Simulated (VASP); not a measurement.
# Sb in VASP: a series of runs

Runs on Sb. Level: PBEsol. Tasks: relaxation of cell and atoms, single point.

Everything below comes from runs of VASP 6.6.1. Logs are shortened: lines on timing, memory, paths and dates and some standing lists are left out, and cuts for length are marked.

### 1 The cell of the first run

The structure is cubic, space group Pm-3m (No. 221). The conventional cell has a = 3.160 Å, b = 3.160 Å, c = 3.160 Å, α = 90.00°, β = 90.00°, γ = 90.00°. Sb (site symmetry m-3m) has 6 Sb at 3.16 Å within 4.2 Å.

This isn't the form of Sb at room conditions, which is rhombohedral.

### 2 Relaxation of cell and atoms, PBEsol

INCAR reads:

```
PREC = Accurate
ENCUT = 500
EDIFF = 1E-7
ISMEAR = 0
SIGMA = 0.05
LREAL = False
LASPH = True
NELM = 120
ALGO = Normal
ISIF = 3
LWAVE = False
LCHARG = False
GGA = PS
IBRION = 2
NSW = 80
EDIFFG = -0.03
GGA_COMPAT = False
NELMIN = 4
```

KPOINTS reads:

```
regular mesh
0
Gamma
  8 8 8
```

POSCAR reads:

```
Sb
1.0
    3.1600000000      0.0000000000      0.0000000000
    0.0000000000      3.1600000000      0.0000000000
    0.0000000000      0.0000000000      3.1600000000
Sb
1
Direct
    0.0000000000      0.0000000000      0.0000000000
```

Potentials or basis: VASP PAW PBE potentials, release 64 (Sb).

Command:

```console
$ cat potpaw_PBE.64/Sb/POTCAR > POTCAR
$ mpirun -np 1 vasp_std > vasp.out
```

OUTCAR:

```text
PREC = Accurate
   ENCUT = 500
   EDIFF = 1E-7
   ISMEAR = 0
   LREAL = False
   LASPH = True
   NELM = 120
   ISIF = 3
   GGA = PS
   IBRION = 2
   NSW = 80
   EDIFFG = -0.03
   NELMIN = 4

 ion  position               nearest neighbor table
   1  0.000  0.000  0.000-

  LATTYP: Found a simple cubic cell.
 ALAT       =     3.1600000000

  Lattice vectors:

 A1 = (   3.1600000000,   0.0000000000,   0.0000000000)
 A2 = (   0.0000000000,   3.1600000000,   0.0000000000)
 A3 = (   0.0000000000,   0.0000000000,   3.1600000000)

Analysis of symmetry for initial positions (statically):
=====================================================================
 Subroutine PRICEL returns:
 Original cell was already a primitive cell.

 Routine SETGRP: Setting up the symmetry group for a
 simple cubic supercell.

 Subroutine GETGRP returns: Found 48 space group operations
 (whereof 48 operations were pure point group operations)
 out of a pool of 48 trial point group operations.

The static configuration has the point symmetry O_h .

Analysis of symmetry for dynamics (positions and initial velocities):
=====================================================================
 Subroutine PRICEL returns:
 Original cell was already a primitive cell.

 Routine SETGRP: Setting up the symmetry group for a
 simple cubic supercell.

 Subroutine GETGRP returns: Found 48 space group operations
 (whereof 48 operations were pure point group operations)
 out of a pool of 48 trial point group operations.

The dynamic configuration has the point symmetry O_h .

 Subroutine INISYM returns: Found 48 space group operations
 (whereof 48 operations are pure point group operations),
 and found     1 'primitive' translations

----------------------------------------------------------------------------------------

                                     Primitive cell

  volume of cell :      31.5545

  direct lattice vectors                    reciprocal lattice vectors
     3.160000000  0.000000000  0.000000000     0.316455696  0.000000000  0.000000000
     0.000000000  3.160000000  0.000000000     0.000000000  0.316455696  0.000000000
     0.000000000  0.000000000  3.160000000     0.000000000  0.000000000  0.316455696

  length of vectors
     3.160000000  3.160000000  3.160000000     0.316455696  0.316455696  0.316455696

  position of ions in fractional coordinates (direct lattice)
     0.000000000  0.000000000  0.000000000

  ion indices of the primitive-cell ions
   primitive index   ion index
                 1           1

----------------------------------------------------------------------------------------

 KPOINTS: regular mesh

Automatic generation of k-mesh.
 Grid dimensions read from file:
 generate k-points for:    8    8    8

 Generating k-lattice:

  Cartesian coordinates                     Fractional coordinates (reciprocal lattice)
     0.039556962  0.000000000  0.000000000     0.125000000  0.000000000  0.000000000
     0.000000000  0.039556962  0.000000000     0.000000000  0.125000000  0.000000000
     0.000000000  0.000000000  0.039556962     0.000000000  0.000000000  0.125000000

  Length of vectors
     0.039556962  0.039556962  0.039556962

  Shift w.r.t. Gamma in fractional coordinates (k-lattice)
     0.000000000  0.000000000  0.000000000

 Subroutine IBZKPT returns following result:
 ===========================================

 Found     35 irreducible k-points:

 Following reciprocal coordinates:
            Coordinates               Weight
  0.000000  0.000000  0.000000      1.000000
  0.125000  0.000000  0.000000      6.000000
  0.250000  0.000000  0.000000      6.000000
  0.375000  0.000000  0.000000      6.000000
  0.500000  0.000000  0.000000      3.000000
  0.125000  0.125000  0.000000     12.000000
[... 16 lines left out ...]
  0.375000  0.375000  0.125000     24.000000
  0.500000  0.375000  0.125000     24.000000
 [... further k-points ...]
   k-points           NKPTS =     35   k-points in BZ     NKDIM =     35   number of bands    NBANDS=      6
   number of dos      NEDOS =    301   number of ions     NIONS =      1
   total plane-waves  NPLWV =  13824
   dimension x,y,z NGX =    24 NGY =   24 NGZ =   24
   dimension x,y,z NGXF=    48 NGYF=   48 NGZF=   48
   ions per type =               1
   NGX,Y,Z   is equivalent  to a cutoff of  12.63, 12.63, 12.63 a.u.
   NGXF,Y,Z  is equivalent  to a cutoff of  25.25, 25.25, 25.25 a.u.
 SYSTEM =  unknown system
   PREC   = accura    normal or accurate (medium, high low for compatibility)
   ISTART =      0    job   : 0-new  1-cont  2-samecut
   ICHARG =      2    charge: 1-file 2-atom 10-const
   ISPIN  =      1    spin polarized calculation?
   LNONCOLLINEAR =      F non collinear calculations
   LSORBIT =      F    spin-orbit coupling
   LASPH  =      T    aspherical Exc in radial PAW
   ENCUT  =  500.0 eV  36.75 Ry    6.06 a.u.   5.76  5.76  5.76*2*pi/ulx,y,z
   NELM   =    120;   NELMIN=  4; NELMDL= -5     # of ELM steps
   EDIFF  = 0.1E-06   stopping-criterion for ELM
   LREAL  =      F    real-space projection
   EDIFFG = -.3E-01   stopping-criterion for IOM
   NSW    =     80    number of steps for IOM
   IBRION =      2    ionic relax: 0-MD 1-quasi-New 2-CG
   NFREE  =      1    steps in history (QN), initial steepest desc. (CG)
   ISIF   =      3    stress and relaxation
   ISYM   =      2    0-nonsym 1-usesym 2-fastsym
   POTIM  = 0.5000    time-step for ionic-motion
   TEBEG  =    0.0;   TEEND  =   0.0 temperature during run
   PSTRESS=    0.0 pullay stress
   NELECT =       5.0000    total number of electrons
   NUPDOWN=      -1.0000    fix difference up-down
   EMIN   =  10.00;   EMAX   =-10.00  energy-range for DOS
   EFERMI =   0.00;   METHOD = LEGACY
   ISMEAR =     0;   SIGMA  =   0.05  broadening in eV -4-tet -1-fermi 0-gaus
   EFERMI_NEDOS =   21; number of points for ismear=-14 and -15
   IALGO  =     38    algorithm
   IMIX   =      4    mixing-type and parameters
     AMIX     =   0.40;   BMIX     =  1.00
     AMIX_MAG =   1.60;   BMIX_MAG =  1.00
  volume/ion in A,a.u.               =      31.55       212.94
  Fermi-wavevector in a.u.,A,eV,Ry     =   0.885886  1.674081 10.677766  0.784794
  Thomas-Fermi vector in A             =   2.006979
   LORBIT       =      0    0 simple, 1 ext, 2 COOP (PROOUT), +10 PAW based schemes
   GGA     = PS    functional components
   LHFCALC =     F    Hartree Fock is set to
   AEXX    =    0.0000 exact exchange contribution
   IVDW    =     0    specifies the selected vdW correction
   LEPSILON=     F    determine dielectric tensor
   LRPA    =     F    only Hartree local field effects (RPA)
 conjugate gradient relaxation of ions
 non-spin polarized calculation
 Gauss-broadening in eV      SIGMA  =   0.05
  energy-cutoff  :      500.00
  volume of cell :       31.55
 maximum number of plane-waves:       840
 NGX is ok and might be reduce to    24

--------------------------------------- Ionic step        1  -------------------------------------------

 number of electron       5.0000001 magnetization

 Free energy of the ion-electron system (eV)
  ---------------------------------------------------
  ext. energy  EPLUGINS =         0.00000000
  ---------------------------------------------------
  free energy    TOTEN  =        -4.47379824 eV

  energy without entropy =       -4.47116804  energy(sigma->0) =       -4.47248314

------------------------ aborting loop because EDIFF is reached ----------------------------------------

  FORCE on cell =-STRESS in cart. coord.  units (eV):
  Direction    XX          YY          ZZ          XY          YZ          ZX
  --------------------------------------------------------------------------------------
  -------------------------------------------------------------------------------------
  Total       -0.9123542     -0.9123542     -0.9123542     -0.0000000     -0.0000000      0.0000000
  in kB      -46.3247192    -46.3247192    -46.3247192     -0.0000000     -0.0000000      0.0000000
  external PRESSURE =     -46.3247192 kB  Pullay stress =       0.0000000 kB
[... 20 lines left out ...]
  energy  without entropy=       -4.4711680414  energy(sigma->0) =       -4.47248314

--------------------------------------- Ionic step        2  -------------------------------------------

 number of electron       5.0000000 magnetization

 E-fermi :   7.9442     XC(G=0): -10.0907

 val. band max:        7.9383791858   @ k =   0.3750   0.2500   0.1250
 cond. band min:       8.2095769565   @ k =   0.3750   0.2500   0.2500
 fundamental gap:      0.2711977707
 Fermi energy:         7.9441757248

 k-point     1 :       0.0000    0.0000    0.0000
  band No.  band energies     occupation
      1      -5.0229      2.00000
      2      11.4750      0.00000
      3      11.4750      0.00000
      4      11.4750      0.00000
      5      15.0496      0.00000
      6      15.0496      0.00000

 k-point     2 :       0.1250    0.0000    0.0000
  band No.  band energies     occupation
      1      -4.7777      2.00000
      2       9.0664      0.00000
      3      11.7211      0.00000
      4      11.7211      0.00000
      5      15.2362      0.00000
      6      16.1007      0.00000
[... 230 lines left out ...]
  energy  without entropy=       -4.4972113477  energy(sigma->0) =       -4.49862946

--------------------------------------- Ionic step        3  -------------------------------------------

 number of electron       4.9999999 magnetization

 Free energy of the ion-electron system (eV)
  ---------------------------------------------------
  ext. energy  EPLUGINS =         0.00000000
  ---------------------------------------------------
  free energy    TOTEN  =        -4.51479021 eV

  energy without entropy =       -4.51215871  energy(sigma->0) =       -4.51347446

 E-fermi :   7.2970     XC(G=0):  -9.8814

 val. band max:        7.2932490709   @ k =   0.3750   0.2500   0.1250
 cond. band min:       7.5803976625   @ k =   0.3750   0.2500   0.2500
 fundamental gap:      0.2871485916
 Fermi energy:         7.2969534454

 k-point     1 :       0.0000    0.0000    0.0000
  band No.  band energies     occupation
      1      -5.2685      2.00000
      2      10.7031      0.00000
      3      10.7031      0.00000
      4      10.7031      0.00000
      5      14.3471      0.00000
      6      14.3471      0.00000

 k-point     2 :       0.1250    0.0000    0.0000
  band No.  band energies     occupation
      1      -5.0354      2.00000
      2       8.4136      0.00000
      3      10.9335      0.00000
      4      10.9335      0.00000
      5      14.5299      0.00000
      6      15.2831      0.00000
[... 226 lines left out ...]
  FREE ENERGIE OF THE ION-ELECTRON SYSTEM (eV)
  ---------------------------------------------------
  free  energy   TOTEN  =        -4.5147902113 eV

  energy  without entropy=       -4.5121587108  energy(sigma->0) =       -4.51347446

 reached required accuracy - stopping structural energy minimisation
```

It took 16 s on 1 thread of Intel Xeon (Emerald Rapids), shared host; peak memory 0.13 GiB.

Results:

```
Free energy                           : -4.5148 eV
Relaxed volume                        : 28.95 Å³/atom
Relaxed cell                          : a = 3.071 Å, b = 3.071 Å, c = 3.071 Å, α = 90.00°, β = 90.00°, γ = 90.00°
Space group after relaxing (to 0.1 Å) : Pm-3m (No. 221)
Energy gained by relaxing             : 41.0 meV/atom
Ionic steps                           : 3
Pressure after relaxing               : 0.0 GPa
Band gap on the k mesh                : zero (an odd number of electrons rules out a gap without spin polarisation)
```

Step by step:
```tsv
step	energy change (eV)	largest force (eV/Å)	pressure (GPa)	volume (Å³)
1	0.0000	0.0000	-4.63	31.55
2	-0.0262	0.0000	3.57	27.57
3	-0.0410	0.0000	-0.01	28.95
```

Final structure:
```xyz
1
Lattice="3.0706 0.0000 0.0000 0.0000 3.0706 0.0000 0.0000 0.0000 3.0706" Properties=species:S:1:pos:R:3 pbc="T T T"
Sb    0.0000    0.0000    0.0000
```

Levels at points of the mesh, in eV from the Fermi level:
```csv
k point,band 1,band 2,band 3,band 4,band 5,band 6
"(0.00, 0.00, 0.00)",-12.57,3.41,3.41,3.41,7.05,7.05
"(0.50, 0.00, 0.00)",-10.03,-5.74,5.52,5.52,9.22,10.67
"(0.50, 0.50, 0.00)",-7.33,-3.60,-3.60,2.08,7.68,13.21
"(0.50, 0.50, 0.50)",-4.30,-1.60,-1.60,-1.60,4.84,4.84
```

Caveat: the PAW data sets were made with another functional, which shifts forces and pressure a little; spin-orbit coupling is left out, which moves the levels of the heavy elements; an odd number of electrons without spin polarisation forces a metal; a magnetic or distorted state may lie lower.

(Continued in part 2 of 2.)

The gap in the log of VASP goes by the Fermi energy; the results here count the filled bands.